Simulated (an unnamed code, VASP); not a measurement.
# One calculation of Cu, two programs

```
Cu
1.0
     0.00000    2.51687    2.51687
     2.51687    0.00000    2.51687
     2.51687    2.51687    0.00000
Cu
2
Direct
  0.12500 0.12500 0.12500
  0.87500 0.87500 0.87500
```

Alike in both runs: task relaxation of cell and atoms; functional BLYP; k mesh 11 × 11 × 11; occupations fermi-dirac, width 0.1 eV; no spin polarisation.

|  | VASP | unnamed code |
| --- | --- | --- |
| version | VASP 6.6.1 | unnamed code |
| potentials or method | VASP PAW PBE potentials, release 64 (Cu), cutoff 600 eV | plane waves (420 eV) with PAW, scalar-relativistic |
| valence electrons in the cell | 22 | 38 |

```csv
,VASP,unnamed code,unnamed code less VASP
relaxed volume (Å³/atom),20.58,20.46,-0.114
relaxed cell length with the largest relative difference (Å),3.875,3.868,-0.0072
```

VASP's potentials were made for PBE, not for BLYP. VASP's potentials hold 22 valence electrons a cell and the unnamed code's 38, so a difference there can come from the potentials and not from the codes.

Noted on VASP's run: the volume moved by over 15 %.

Time and hardware:

|  | VASP | unnamed code |
| --- | --- | --- |
| wall time | not given | 5.1 s |
| run on | 1 core | 2 threads |
| processor | Intel Xeon Platinum 8259CL (Skylake/Cascade Lake) | AMD EPYC 9R45 (Zen 5) |
| launch command | `mpirun -np 1 vasp_std > vasp.out` | not recorded |

Each run was timed once on a shared host, so it is rough. The unnamed code's time covers its whole relaxation, of 9 steps. The unnamed code was a development build.
